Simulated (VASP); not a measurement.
Input of a VASP 6.6.1 run:

Contents of INCAR:

```
SYSTEM = Mn
ALGO = Normal
EDIFF = 1E-7
ENCUT = 520
GGA = PE
ISIF = 2
ISMEAR = -1
LASPH = .True.
LCHARG = .False.
LREAL = .False.
LWAVE = .False.
NBANDS = 20
NELM = 100
PREC = Accurate
SIGMA = 0.06122561905347299
```

The input KPOINTS:

```
k-points
0
Gamma
  19 19 19
  0 0 0
```

POSCAR

```
Mn
1.0
    0.0000000000      2.4924092582      2.4924092582
    2.4924092582      0.0000000000      2.4924092582
    2.4924092582      2.4924092582      0.0000000000
Mn
2
Direct
    0.0000000000      0.0000000000      0.0000000000
    0.2500000000      0.2500000000      0.2500000000
```

Potentials or basis: VASP PAW PBE potentials, release 64 (Mn_pv).

Run with:

```console
$ cat potpaw_PBE.64/Mn_pv/POTCAR > POTCAR
$ mpirun -np 1 vasp_std > vasp.out
```

Q: Estimate the pressure.

A: -2.3 GPa.

Q: Predict the band gap on the k mesh.

A: Zero (bands 13 and 14 overlap by 0.62 eV).

Caveat: the run has no spin polarisation. Spin polarisation is off, so any magnetic state and its effect on volume and gap are missing.

Time and hardware: the PBE single point behind this (2 atoms in its input) needed 51 s on one MPI rank of Intel Xeon 6975P-C (Granite Rapids). The host was shared with other jobs.
